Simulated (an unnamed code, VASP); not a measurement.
## One calculation of Bi, two programs

INCAR

```
PREC = Accurate
ENCUT = 520
EDIFF = 1E-7
ISMEAR = -1
SIGMA = 0.02
LREAL = False
LASPH = True
NELM = 150
ALGO = Normal
ISIF = 2
LWAVE = False
LCHARG = False
MAGMOM = 0 0 0 0 0 0
LORBIT = 11
LSORBIT = True
GGA_COMPAT = False
LORBMOM = True
LDIPOL = True
IDIPOL = 3
DIPOL = 0.5 0.5 0.344
GGA = PE
NBANDS = 42
```

File KPOINTS:

```
regular mesh
0
Gamma
  6 6 1
```

File POSCAR:

```
Bi
1.0
    4.3148968867      0.0000000000      0.0000000000
   -2.1574484433      3.7368103186      0.0000000000
    0.0000000000      0.0000000000     27.0530695984
Bi
2
Direct
    0.3333333333      0.6666666667      0.3127438498
    0.6666666667      0.3333333333      0.3757744986
```

Input for the unnamed code:

```yaml
crystal:
  lattice:
    - [4.3148968867, 0.0, 0.0]
    - [-2.1574484433, 3.7368103186, 0.0]
    - [0.0, 0.0, 27.0530695984]
  atoms:
    - { symbol: Bi, position: [0.3333333333, 0.6666666667, 0.3127438498] }
    - { symbol: Bi, position: [0.6666666667, 0.3333333333, 0.3757744986] }
  periodic: [true, true, false]
kpoints:
  mp_grid: { grid: [6, 6, 1] }
hamiltonian:
  xc: pbe
scf:
  occupations: { method: fermi_dirac, width: 0.02 }
  n_extra_bands: 24
magnetization:
  noncollinear: true
  spin_orbit: true
output:
  optics: { e_range: [0, 12], de: 0.05, sigma: 0.1, bands: scf }
```

Alike in both runs: task single point; functional PBE; k mesh 6 × 6 × 1; occupations fermi-dirac, width 0.02 eV; non-collinear spin, spin-orbit coupling.

|  | VASP | unnamed code |
| --- | --- | --- |
| version | VASP 6.6.1 | unnamed code |
| potentials or method | VASP PAW PBE potentials, release 64 (Bi_d) | plane waves, PAW |
| plane-wave cutoff (eV) | 520 | 420 |
| valence electrons in the cell | 30 | 30 |

```csv
,VASP,unnamed code,unnamed code less VASP
net moment per atom (μB),0.00,0.00,0.000
```

With one functional, cell and mesh, what is left measures potentials, basis and numerics. The unnamed code's warnings: optics gap not shown off mesh.

Run times:

|  | unnamed code | VASP |
| --- | --- | --- |
| wall time | 49 s | not given |
| run on | 2 threads | 1 core |
| processor | AMD EPYC 7R13 (Zen 3) | Intel Xeon Platinum 8259CL (Skylake/Cascade Lake) |
| GPUs | 1 NVIDIA H100 GPU | none |
| launch command | not recorded | `mpirun -np 1 vasp_ncl > vasp.out` |

Each time is that of a single run on a shared host, so it is rough. A run may also have computed things that aren't shown. The unnamed code was a development build.
